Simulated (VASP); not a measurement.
# Al2Pt (Fm-3m) in VASP: single point with PBEsol

Aim: the single point of Al2Pt with PBEsol.

All numbers are computed with VASP 6.6.1; they aren't measurements. Logs are shortened: lines on timing, memory, paths and dates and some standing lists are left out, and cuts for length are marked.

### Step 1. The cell of the first run

Symmetry: Fm-3m, No. 225, cubic system. The conventional cell has a = 5.897 Å, b = 5.897 Å, c = 5.897 Å, α = 90.00°, β = 90.00°, γ = 90.00°. Al (site symmetry -43m) has 4 Pt at 2.55 Å and 6 Al at 2.95 Å within 3.4 Å. Within 3.4 Å of Pt (site symmetry m-3m) lie 8 Al at 2.55 Å.

### Step 2. Single point, PBEsol

File INCAR:

```
  PREC = Accurate
  ENCUT = 500
  EDIFF = 1E-6
  ISMEAR = 0
  SIGMA = 0.1
  LREAL = F
  LASPH = T
  NELM = 120
  ALGO = Normal
  ISIF = 2
  LWAVE = F
  LCHARG = F
  GGA = PS
  NBANDS = 15
  GGA_COMPAT = F
```

File KPOINTS:

```
regular mesh
0
Gamma
  12 12 12
```

File POSCAR:

```
Al2Pt
1.0
    0.0000000000      2.9482572969      2.9482572969
    2.9482572969      0.0000000000      2.9482572969
    2.9482572969      2.9482572969      0.0000000000
Al Pt
2 1
Direct
    0.2500000000      0.2500000000      0.2500000000
    0.7500000000      0.7500000000      0.7500000000
    0.0000000000      0.0000000000      0.0000000000
```

Potentials or basis: VASP PAW PBE potentials, release 64 (Al, Pt).

Launch:

```
$ cat potpaw_PBE.64/Al/POTCAR potpaw_PBE.64/Pt/POTCAR > POTCAR
$ mpirun -np 1 vasp_std > vasp.out
```

OUTCAR:

```text
PREC = Accurate
   ENCUT = 500
   EDIFF = 1E-6
   ISMEAR = 0
   LREAL = F
   LASPH = T
   NELM = 120
   ISIF = 2
   GGA = PS

 ion  position               nearest neighbor table
   1  0.250  0.250  0.250-   3 2.55   3 2.55   3 2.55   3 2.55   2 2.95   2 2.95   2 2.95   2 2.95
                             2 2.95   2 2.95
   2  0.750  0.750  0.750-   3 2.55   3 2.55   3 2.55   3 2.55   1 2.95   1 2.95   1 2.95   1 2.95
                             1 2.95   1 2.95
   3  0.000  0.000  0.000-   1 2.55   2 2.55   2 2.55   2 2.55   2 2.55   1 2.55   1 2.55   1 2.55

  LATTYP: Found a face centered cubic cell.
 ALAT       =     5.8965145938

  Lattice vectors:

 A1 = (   0.0000000000,   2.9482572969,   2.9482572969)
 A2 = (   2.9482572969,   0.0000000000,   2.9482572969)
 A3 = (   2.9482572969,   2.9482572969,   0.0000000000)

Analysis of symmetry for initial positions (statically):
=====================================================================
 Subroutine PRICEL returns:
 Original cell was already a primitive cell.

 Routine SETGRP: Setting up the symmetry group for a
 face centered cubic supercell.

 Subroutine GETGRP returns: Found 48 space group operations
 (whereof 48 operations were pure point group operations)
 out of a pool of 48 trial point group operations.

The static configuration has the point symmetry O_h .

Analysis of symmetry for dynamics (positions and initial velocities):
=====================================================================
 Subroutine PRICEL returns:
 Original cell was already a primitive cell.

 Routine SETGRP: Setting up the symmetry group for a
 face centered cubic supercell.

 Subroutine GETGRP returns: Found 48 space group operations
 (whereof 48 operations were pure point group operations)
 out of a pool of 48 trial point group operations.

The dynamic configuration has the point symmetry O_h .

 Subroutine INISYM returns: Found 48 space group operations
 (whereof 48 operations are pure point group operations),
 and found     1 'primitive' translations

----------------------------------------------------------------------------------------

                                     Primitive cell

  volume of cell :      51.2538

  direct lattice vectors                    reciprocal lattice vectors
     0.000000000  2.948257297  2.948257297    -0.169591711  0.169591711  0.169591711
     2.948257297  0.000000000  2.948257297     0.169591711 -0.169591711  0.169591711
     2.948257297  2.948257297  0.000000000     0.169591711  0.169591711 -0.169591711

  length of vectors
     4.169465455  4.169465455  4.169465455     0.293741460  0.293741460  0.293741460

  position of ions in fractional coordinates (direct lattice)
     0.250000000  0.250000000  0.250000000
     0.750000000  0.750000000  0.750000000
     0.000000000  0.000000000  0.000000000

  ion indices of the primitive-cell ions
   primitive index   ion index
                 1           1
                 2           2
                 3           3

----------------------------------------------------------------------------------------

 KPOINTS: regular mesh

Automatic generation of k-mesh.
 Grid dimensions read from file:
 generate k-points for:   12   12   12

 Generating k-lattice:

  Cartesian coordinates                     Fractional coordinates (reciprocal lattice)
    -0.014132643  0.014132643  0.014132643     0.083333333  0.000000000  0.000000000
     0.014132643 -0.014132643  0.014132643     0.000000000  0.083333333  0.000000000
     0.014132643  0.014132643 -0.014132643     0.000000000  0.000000000  0.083333333

  Length of vectors
     0.024478455  0.024478455  0.024478455

  Shift w.r.t. Gamma in fractional coordinates (k-lattice)
     0.000000000  0.000000000  0.000000000

 Subroutine IBZKPT returns following result:
 ===========================================

 Found     72 irreducible k-points:

 Following reciprocal coordinates:
            Coordinates               Weight
  0.000000  0.000000  0.000000      1.000000
  0.083333  0.000000  0.000000      8.000000
  0.166667  0.000000  0.000000      8.000000
  0.250000  0.000000  0.000000      8.000000
  0.333333  0.000000  0.000000      8.000000
  0.416667  0.000000  0.000000      8.000000
[... 16 lines left out ...]
  0.500000  0.166667  0.000000     24.000000
 -0.416667  0.166667  0.000000     24.000000
 [... further k-points ...]
   k-points           NKPTS =     72   k-points in BZ     NKDIM =     72   number of bands    NBANDS=     15
   number of dos      NEDOS =    301   number of ions     NIONS =      3
   total plane-waves  NPLWV =  27000
   dimension x,y,z NGX =    30 NGY =   30 NGZ =   30
   dimension x,y,z NGXF=    60 NGYF=   60 NGZF=   60
   ions per type =               2   1
   NGX,Y,Z   is equivalent  to a cutoff of  11.96, 11.96, 11.96 a.u.
   NGXF,Y,Z  is equivalent  to a cutoff of  23.92, 23.92, 23.92 a.u.
 SYSTEM =  unknown system
   PREC   = accura    normal or accurate (medium, high low for compatibility)
   ISTART =      0    job   : 0-new  1-cont  2-samecut
   ICHARG =      2    charge: 1-file 2-atom 10-const
   ISPIN  =      1    spin polarized calculation?
   LNONCOLLINEAR =      F non collinear calculations
   LSORBIT =      F    spin-orbit coupling
   LASPH  =      T    aspherical Exc in radial PAW
   ENCUT  =  500.0 eV  36.75 Ry    6.06 a.u.   7.60  7.60  7.60*2*pi/ulx,y,z
   NELM   =    120;   NELMIN=  2; NELMDL= -5     # of ELM steps
   EDIFF  = 0.1E-05   stopping-criterion for ELM
   LREAL  =      F    real-space projection
   EDIFFG = 0.1E-04   stopping-criterion for IOM
   NSW    =      0    number of steps for IOM
   IBRION =     -1    ionic relax: 0-MD 1-quasi-New 2-CG
   NFREE  =      0    steps in history (QN), initial steepest desc. (CG)
   ISIF   =      2    stress and relaxation
   ISYM   =      2    0-nonsym 1-usesym 2-fastsym
   POTIM  = 0.5000    time-step for ionic-motion
   TEBEG  =    0.0;   TEEND  =   0.0 temperature during run
   PSTRESS=    0.0 pullay stress
   NELECT =      16.0000    total number of electrons
   NUPDOWN=      -1.0000    fix difference up-down
   EMIN   =  10.00;   EMAX   =-10.00  energy-range for DOS
   EFERMI =   0.00;   METHOD = LEGACY
   ISMEAR =     0;   SIGMA  =   0.10  broadening in eV -4-tet -1-fermi 0-gaus
   EFERMI_NEDOS =   21; number of points for ismear=-14 and -15
   IALGO  =     38    algorithm
   IMIX   =      4    mixing-type and parameters
     AMIX     =   0.40;   BMIX     =  1.00
     AMIX_MAG =   1.60;   BMIX_MAG =  1.00
  volume/ion in A,a.u.               =      17.08       115.29
  Fermi-wavevector in a.u.,A,eV,Ry     =   1.110553  2.098642 16.780458  1.233329
  Thomas-Fermi vector in A             =   2.247106
   LORBIT       =      0    0 simple, 1 ext, 2 COOP (PROOUT), +10 PAW based schemes
   GGA     = PS    functional components
   LHFCALC =     F    Hartree Fock is set to
   AEXX    =    0.0000 exact exchange contribution
   IVDW    =     0    specifies the selected vdW correction
   LEPSILON=     F    determine dielectric tensor
   LRPA    =     F    only Hartree local field effects (RPA)
 non-spin polarized calculation
 Gauss-broadening in eV      SIGMA  =   0.10
  energy-cutoff  :      500.00
  volume of cell :       51.25
 maximum number of plane-waves:      1319
   NGX = 15   NGY = 15   NGZ = 15

 number of electron      16.0000001 magnetization

 Free energy of the ion-electron system (eV)
  ---------------------------------------------------
  ext. energy  EPLUGINS =         0.00000000
  ---------------------------------------------------
  free energy    TOTEN  =       -17.76675925 eV

  energy without entropy =      -17.76090288  energy(sigma->0) =      -17.76383107

 E-fermi :   7.8953     XC(G=0): -10.8421

 val. band max:        7.8883706091   @ k =   0.3333   0.2500   0.0000
 cond. band min:       7.9241974387   @ k =  -0.4167   0.2500   0.0000
 fundamental gap:      0.0358268296
 Fermi energy:         7.8953086593

 k-point     1 :       0.0000    0.0000    0.0000
  band No.  band energies     occupation
      1      -2.4133      2.00000
      2       2.7766      2.00000
      3       2.7766      2.00000
      4       2.7766      2.00000
      5       4.1421      2.00000
      6       4.1421      2.00000
      7      10.9135      0.00000
      8      11.6698      0.00000
      9      11.6698      0.00000
     10      11.6698      0.00000
     11      13.3362      0.00000
     12      13.3362      0.00000
     13      13.3362      0.00000
     14      14.2249      0.00000
     15      14.2249      0.00000

 k-point     2 :       0.0833    0.0000    0.0000
  band No.  band energies     occupation
      1      -2.3170      2.00000
      2       2.7196      2.00000
      3       2.8093      2.00000
      4       2.8093      2.00000
      5       4.1302      2.00000
      6       4.1302      2.00000
      7      10.3701      0.00000
      8      11.1235      0.00000
      9      11.4012      0.00000
     10      11.4012      0.00000
     11      13.6414      0.00000
     12      13.6414      0.00000
     13      13.9148      0.00000
     14      14.0337      0.00000
     15      14.0337      0.00000
[... 365 lines left out ...]
      3       3.0165      2.00000
      4       3.2908      2.00000
      5       4.1169      2.00000
      6       4.3456      2.00000
      7       4.3846      2.00000
      8       7.7378      1.97405
      9       8.2145      0.00001
     10      11.3076      0.00000
     11      13.7302      0.00000
     12      14.1694      0.00000
     13      14.5176      0.00000
     14      15.5883      0.00000
     15      17.9313      0.00000

 k-point    24 :      -0.4167    0.1667    0.0000
  band No.  band energies     occupation
      1       0.2446      2.00000
      2       1.7826      2.00000
      3       2.9874      2.00000
      4       3.3073      2.00000
      5       3.9018      2.00000
      6       4.2382      2.00000
      7       4.6230      2.00000
      8       7.3837      2.00000
      9       8.5296      0.00000
     10      11.3776      0.00000
     11      13.5412      0.00000
     12      13.9282      0.00000
     13      14.8329      0.00000
     14      16.7280      0.00000
     15      17.0603      0.00000

 [... further k-points ...]

------------------------ aborting loop because EDIFF is reached ----------------------------------------

  FORCE on cell =-STRESS in cart. coord.  units (eV):
  Direction    XX          YY          ZZ          XY          YZ          ZX
  --------------------------------------------------------------------------------------
  -------------------------------------------------------------------------------------
  Total       -0.0117047     -0.0117047     -0.0117047      0.0000000      0.0000000      0.0000000
  in kB       -0.3658860     -0.3658860     -0.3658860      0.0000000      0.0000000      0.0000000
  external PRESSURE =      -0.3658860 kB  Pullay stress =       0.0000000 kB

 VOLUME and BASIS-vectors are now :
 -----------------------------------------------------------------------------
  energy-cutoff  :      500.00
  volume of cell :       51.25
      direct lattice vectors                 reciprocal lattice vectors
     0.000000000  2.948257297  2.948257297    -0.169591711  0.169591711  0.169591711
     2.948257297  0.000000000  2.948257297     0.169591711 -0.169591711  0.169591711
     2.948257297  2.948257297  0.000000000     0.169591711  0.169591711 -0.169591711

 POSITION                                       TOTAL-FORCE (eV/Angst)
 -----------------------------------------------------------------------------------
      1.47413      1.47413      1.47413         0.000000      0.000000      0.000000
      4.42239      4.42239      4.42239        -0.000000     -0.000000      0.000000
      0.00000      0.00000      0.00000        -0.000000      0.000000     -0.000000
 -----------------------------------------------------------------------------------
    total drift:                                0.000000     -0.000000     -0.000000

  FREE ENERGIE OF THE ION-ELECTRON SYSTEM (eV)
  ---------------------------------------------------
  free  energy   TOTEN  =       -17.7667592522 eV

  energy  without entropy=      -17.7609028791  energy(sigma->0) =      -17.76383107
```

Run time: 45 s. Hardware: 1 thread of Intel Xeon 8481C, shared host; peak memory 0.2 GiB.

What came out:

```yaml
Free_energy: -17.7668 eV
Pressure: 0.0 GPa
Band_gap_on_the_k_mesh: zero (bands 8 and 9 overlap by 5.42 eV)
```

Caveat: the PAW data sets were made with another functional, which shifts forces and pressure a little; spin-orbit coupling is left out, which moves the levels of the heavy elements.

The gap in the log of VASP goes by the Fermi energy; the results here count the filled bands.